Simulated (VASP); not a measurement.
Wanted: the native input for a VASP 6.6.1 run.

```
Task                   : single point
Functional             : PBE
Potentials or basis    : VASP PAW PBE potentials, release 64 (Si, Ta_pv, C)
Cutoff                 : 520 eV
k mesh                 : 3 × 3 × 3
Occupations            : fermi-dirac, width 0.01 eV
Spin                   : collinear spin
Dipole correction      : no
Further INCAR settings : LREAL = Auto; ALGO = Normal; EDIFF = 1e-06; NBANDS = 148
```

The structure of TaSi27C26 (a cell with a defect) lies in POSCAR:

```
TaSi27C26
1.0
    0.0000000000      6.5370000000      6.5370000000
    6.5370000000      0.0000000000      6.5370000000
    6.5370000000      6.5370000000      0.0000000000
Si Ta C
27 1 26
Direct
   -0.0190403337     -0.0190403337     -0.0190403337
   -0.0190403337     -0.0190403337      0.3904543344
   -0.0001522255     -0.0001522255      0.6668188921
   -0.0190403337      0.3904543344     -0.0190403337
   -0.0008419187      0.3341938488      0.3341938488
   -0.0008419187      0.3341938488      0.6657875544
   -0.0001522255      0.6668188921     -0.0001522255
   -0.0008419187      0.6657875544      0.3341938488
   -0.0001522255      0.6668188921      0.6668188921
    0.3904543344     -0.0190403337     -0.0190403337
    0.3341938488     -0.0008419187      0.3341938488
    0.3341938488     -0.0008419187      0.6657875544
    0.3341938488      0.3341938488     -0.0008419187
    0.3333333333      0.3333333333      0.3333333333
    0.3341938488      0.3341938488      0.6657875544
    0.3341938488      0.6657875544     -0.0008419187
    0.3341938488      0.6657875544      0.3341938488
    0.3333591237      0.6666580699      0.6666580699
    0.6668188921     -0.0001522255     -0.0001522255
    0.6657875544     -0.0008419187      0.3341938488
    0.6668188921     -0.0001522255      0.6668188921
    0.6657875544      0.3341938488     -0.0008419187
    0.6657875544      0.3341938488      0.3341938488
    0.6666580699      0.3333591237      0.6666580699
    0.6668188921      0.6668188921     -0.0001522255
    0.6666580699      0.6666580699      0.3333591237
    0.6666580699      0.6666580699      0.6666580699
    0.0833333333      0.0833333333      0.0833333333
    0.0856129986      0.0856129986      0.4215063425
    0.0856129986      0.0856129986      0.7406009936
    0.0856129986      0.4215063425      0.0856129986
    0.0833559859      0.4166591158      0.4166591158
    0.0856129986      0.4215063425      0.7406009936
    0.0856129986      0.7406009936      0.0856129986
    0.0856129986      0.7406009936      0.4215063425
    0.0836995192      0.7498779380      0.7498779380
    0.4215063425      0.0856129986      0.0856129986
    0.4166591158      0.0833559859      0.4166591158
    0.4215063425      0.0856129986      0.7406009936
    0.4166591158      0.4166591158      0.0833559859
    0.4166591158      0.4166591158      0.4166591158
    0.4166183522      0.4166183522      0.7500483145
    0.4215063425      0.7406009936      0.0856129986
    0.4166183522      0.7500483145      0.4166183522
    0.4166183522      0.7500483145      0.7500483145
    0.7406009936      0.0856129986      0.0856129986
    0.7406009936      0.0856129986      0.4215063425
    0.7498779380      0.0836995192      0.7498779380
    0.7406009936      0.4215063425      0.0856129986
    0.7500483145      0.4166183522      0.4166183522
    0.7500483145      0.4166183522      0.7500483145
    0.7498779380      0.7498779380      0.0836995192
    0.7500483145      0.7500483145      0.4166183522
    0.7498779380      0.7498779380      0.7498779380
```

These files were run (other wordings do the same):

INCAR

```
SYSTEM = TaSi27C26
PREC = Accurate ; ENCUT = 520
EDIFF = 1E-6 ; ISMEAR = -1
SIGMA = 0.01 ; LREAL = Auto
LASPH = .True. ; NELM = 150
ALGO = Normal ; ISIF = 2
LWAVE = .False. ; LCHARG = .False.
ISPIN = 2 ; MAGMOM = 0 0 0 0 0 0 0 0 0 0 0 0 0 0 0 0 0 0 0 0 0 0 0 0 0 0 0 1 0 0 0 0 0 0 0 0 0 0 0 0 0 0 0 0 0 0 0 0 0 0 0 0 0 0
LORBIT = 11 ; LMAXMIX = 4
GGA = PE ; NBANDS = 148
LUSENCCL = .False.
```

KPOINTS

```
Automatic mesh
0
Gamma
  3 3 3
  0 0 0
```

Potentials or basis: VASP PAW PBE potentials, release 64 (Si, Ta_pv, C).

Launch:

```sh
$ cat potpaw_PBE.64/Si/POTCAR potpaw_PBE.64/Ta_pv/POTCAR potpaw_PBE.64/C/POTCAR > POTCAR
$ mpirun -np 1 vasp_std > vasp.out
```

Results of the run:

```
Pressure                                              : 11.3 GPa
Largest force                                         : 0.024 eV/Å
Net moment                                            : 0.41 μB per cell
Site moments                                          : Si -0.00, +0.00 (each value once); Ta +0.20; C +0.00, -0.00 (each value once) μB
Valence electrons inside the program's atomic spheres : Si 1.83, 1.69, 1.68 (each value once); Ta 9.37; C 2.56, 2.55 (each value once)
```

Run time: 4.1 min on 1 × NVIDIA H100 80GB with 1 thread of AMD EPYC 7R13 Processor (Zen 3) (shared host), peak memory 1.9 GiB.
